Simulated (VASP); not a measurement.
Al2Au: single point with PBE

Al2Au:

```
Al Au
1.0
     0.00000    3.00000    3.00000
     3.00000    0.00000    3.00000
     3.00000    3.00000    0.00000
Al Au
2 1
Cartesian
  1.5000 1.5000 1.5000
  4.5000 4.5000 4.5000
  0.0000 0.0000 0.0000
```

| Item | Value |
| --- | --- |
| Program | VASP 6.6.1 |
| Task | single point |
| Functional | PBE |
| Potentials or basis | VASP PAW PBE potentials, release 64 (Al, Au) |
| Cutoff | 500 eV |
| k mesh | 12 × 12 × 12 |
| Occupations | gaussian, width 0.1 eV |
| Spin | no spin polarisation |
| Dipole correction | no |
| Further INCAR settings | ALGO = Normal; EDIFF = 1e-06; NBANDS = 16 |

```yaml
Pressure: 3.2 GPa
Band_gap_on_the_k_mesh: zero (an odd number of electrons rules out a gap without spin polarisation)
```

Levels at points of the mesh, in eV from the Fermi level:
| k point | band 5 | band 6 | band 7 | band 8 | band 9 | band 10 | band 11 | band 12 | band 13 | band 14 |
| --- | --- | --- | --- | --- | --- | --- | --- | --- | --- | --- |
| (0.00, 0.00, 0.00) | -5.65 | -5.65 | 2.23 | 2.95 | 2.95 | 2.95 | 3.90 | 3.90 | 3.90 | 5.73 |
| (0.50, 0.00, 0.00) | -5.53 | -5.53 | -5.46 | 0.35 | 0.35 | 3.28 | 3.59 | 3.80 | 3.80 | 8.83 |
| (0.50, 0.50, 0.00) | -5.80 | -5.35 | -5.03 | -2.12 | -2.12 | 1.25 | 2.09 | 7.63 | 9.81 | 9.81 |

It took 25 s on 1 thread of Intel Xeon 8481C, with other jobs on the host, peak memory 0.21 GiB.

Caveat: the cell stands under pressure; spin-orbit coupling is left out, which moves the levels of the heavy elements.
